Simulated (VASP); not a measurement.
Mg:

```
Mg
1.0
     0.00000    3.11500    3.11500
     3.11500    0.00000    3.11500
     3.11500    3.11500    0.00000
Mg
2
Direct
  0.00000 0.00000 0.00000
  0.25000 0.25000 0.25000
```

This isn't the form of Mg at room conditions, which is hcp.

| Item | Value |
| --- | --- |
| Program | VASP 6.6.1 |
| Task | relaxation of cell and atoms |
| Functional | r2SCAN |
| Potentials or basis | VASP PAW PBE potentials, release 64 (Mg) |
| Cutoff | 660 eV |
| k mesh | 6 × 6 × 6 |
| Occupations | fermi-dirac, width 0.1 eV |
| Spin | no spin polarisation |

At the start: pressure 6.0 GPa; volume 30.23 Å³/atom.

**Question.** How do energy, volume and symmetry change on relaxing?

**Answer.** Over 4 steps the energy falls by 153.8 meV/atom and the volume is 40.54 Å³/atom (+34.1 %); space group Fd-3m (No. 227, to 0.1 Å) before and after.

The path:
```
step  energy change (eV)  largest force (eV/Å)  pressure (GPa)  volume (Å³)
   1              0.0000                0.0000            5.98        60.45
   2             -0.2470                0.0000            2.05        70.87
   3             -0.3035                0.0000            0.45        78.51
   4             -0.3075                0.0000            0.06        81.08
```

Final structure:
```xyz
2
Lattice="0.0000 3.4353 3.4353 3.4353 0.0000 3.4353 3.4353 3.4353 0.0000" Properties=species:S:1:pos:R:3 pbc="T T T"
Mg    0.0000    0.0000    0.0000
Mg    1.7176    1.7176    1.7176
```

Caveat: the volume moved by over 15 % at a fixed basis, so the end points are rough; the PAW data sets were made with another functional, which shifts forces and pressure a little.

Cost: the r2SCAN cell relaxation behind this (2 atoms in its input) took 7.1 min of wall time on one MPI rank of Intel Xeon 8259CL. Command: `mpirun -np 1 vasp_std > vasp.out`. The host was shared with other jobs, which can slow a run.
